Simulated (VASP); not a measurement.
Set up this calculation in VASP 6.6.1, as the native input.

| Property | Result |
| --- | --- |
| Task | single point |
| Functional | LDA |
| Potentials or basis | VASP PAW LDA potentials, release 64 (Re, W_sv) |
| Cutoff | 520 eV |
| k mesh | 12 × 12 × 1 |
| Occupations | fermi-dirac, width 0.1 eV |
| Spin | no spin polarisation |
| Dipole correction | yes |
| Further INCAR settings | ALGO = Normal; EDIFF = 1e-07; NBANDS = 40 |

The structure of ReW4 lies in POSCAR:

```
ReW4
1.0
    3.1348743764      0.0000000000      0.0000000000
    0.0000000000      3.1348743764      0.0000000000
    0.0000000000      0.0000000000     22.2697000000
Re W
1 4
Direct
    0.0000000000      0.0000000000      0.3657575937
    0.5000000000      0.5000000000      0.4285877335
    0.0000000000      0.0000000000      0.4999999990
    0.5000000000      0.5000000000      0.5714122665
    0.0000000000      0.0000000000      0.6342424072
```

One way to write it, as run:

INCAR

```
SYSTEM = ReW4
PREC = Accurate
ENCUT = 520
EDIFF = 1E-7
ISMEAR = -1
SIGMA = 0.1
LREAL = .False.
LASPH = .True.
NELM = 80
ALGO = Normal
ISIF = 2
LWAVE = .False.
LCHARG = .True.
LDIPOL = .True.
IDIPOL = 3
DIPOL = 0.5 0.5 0.500
LELF = .True.
LVHAR = .True.
LVACPOTAV = .True.
NBANDS = 40
```

KPOINTS

```
Automatic mesh
0
Gamma
  12 12 1
  0 0 0
```

Potentials or basis: VASP PAW LDA potentials, release 64 (Re, W_sv).

The run is started by

```console
$ cat potpaw_LDA.64/Re/POTCAR potpaw_LDA.64/W_sv/POTCAR > POTCAR
$ mpirun -np 1 vasp_std > vasp.out
```

It gave:

```
Largest force          : 1.149 eV/Å
Band gap on the k mesh : zero (an odd number of electrons rules out a gap without spin polarisation)
```

Caveat: spin-orbit coupling is left out, which moves the levels of the heavy elements.

Wall time 3.3 min on 1 thread of Intel(R) Xeon(R) 6975P-C (Granite Rapids), on a shared host, peak memory 0.37 GiB.
